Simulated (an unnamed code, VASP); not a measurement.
**Ti: VASP beside the unnamed code**

Contents of INCAR:

```
PREC = Accurate
ENCUT = 520
EDIFF = 1E-7
ISMEAR = 0
SIGMA = 0.15
LREAL = False
LASPH = True
NELM = 60
ALGO = Normal
ISIF = 2
LWAVE = False
LCHARG = False
GGA = PS
NBANDS = 12
```

Contents of KPOINTS:

```
Automatic mesh
0
Gamma
  20 20 20
```

POSCAR

```
Ti
1.0
   -1.5917700000      1.5917700000      1.6656150000
    1.5917700000     -1.5917700000      1.6656150000
    1.5917700000      1.5917700000     -1.6656150000
Ti
1
Direct
    0.0000000000      0.0000000000      0.0000000000
```

Input for the unnamed code:

```yaml
crystal:
  lattice:
    - [-1.59177, 1.59177, 1.665615]
    - [1.59177, -1.59177, 1.665615]
    - [1.59177, 1.59177, -1.665615]
  atoms:
    - { symbol: Ti, position: [0.0, 0.0, 0.0] }
basis:
  ecutwfc: 420
kpoints:
  mp_grid: { grid: [20, 20, 20] }
hamiltonian:
  xc: pbesol
scf:
  occupations: { method: gaussian, width: 0.15 }
output:
  forces: true
  stress: true
  eigenvalues: true
```

Change from the starting cell: strain -0.030 along x and y, +0.015 along z, atoms carried along.

Alike in both runs: task single point; functional PBEsol; k mesh 20 × 20 × 20; occupations gaussian, width 0.15 eV; no spin polarisation.

|  | VASP | unnamed code |
| --- | --- | --- |
| version | VASP 6.6.1 | unnamed code |
| potentials or method | VASP PAW PBE potentials, release 64 (Ti_sv) | scalar-relativistic, plane waves, PAW |
| plane-wave cutoff (eV) | 520 | 420 |
| valence electrons in the cell | 12 | 12 |

```csv
,VASP,unnamed code,unnamed code less VASP
gap on the k mesh at the Fermi level (eV),none,none,-
pressure (GPa),-2.4,-2.1,+0.24
"traceless stress, the component that is largest in VASP (GPa)",0.57,0.57,+0.001
```

VASP's potentials were made for PBE, not for PBEsol. A gap of «none» marks a metal or a gap that the smearing closes. With one functional, cell and mesh, what is left measures potentials, basis and numerics.

Run times:

- unnamed code: 2 s of wall time on 1 thread of an AMD EPYC 9R45 (Zen 5), started by `dft run input.yaml --threads 1 --pin off --max-ram 2560MiB --backend cpu --events-out ev --progress --plain --runs-dir out`.

Each run was timed once on a host shared with other jobs, which can slow it. A time includes anything else that the run computed. The unnamed code was a development build.
